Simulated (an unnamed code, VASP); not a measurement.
## Zn in VASP and in the unnamed code

```
CELL_PARAMETERS angstrom
2.71706 0.00000 0.00000
-1.35853 2.35304 0.00000
0.00000 0.00000 5.04372
ATOMIC_POSITIONS crystal
Zn 0.33333 0.66667 0.25000
Zn 0.66667 0.33333 0.75000
```

Change from the starting cell: volume scaled by 1.06.

Alike in both runs: task single point; functional PBE; k mesh 18 × 18 × 8; occupations fermi-dirac, width 0.03 eV; no spin polarisation.

|  | VASP | unnamed code |
| --- | --- | --- |
| version | VASP 6.6.1 | unnamed code |
| potentials or method | VASP PAW PBE potentials, release 64 (Zn), cutoff 520 eV | all-electron LAPW, scalar-relativistic |

```csv
,VASP,unnamed code,unnamed code less VASP
pressure (GPa),-3.6,-3.9,-0.26
"traceless stress, the component that is largest in VASP (GPa)",1.32,1.42,+0.104
```

The unnamed code ran all-electron here, and VASP with PAW potentials.

Time and hardware:

- unnamed code: 51 s of wall time on 1 thread of an Arm Neoverse V1, started by `dft run input.yaml --threads 1 --pin off --max-ram 3072MiB --backend cpu --events-out ev --progress --plain --runs-dir out`.

Each time is that of a single run on a shared host, so it is rough. A time includes anything else that the run computed. The unnamed code was a development build.
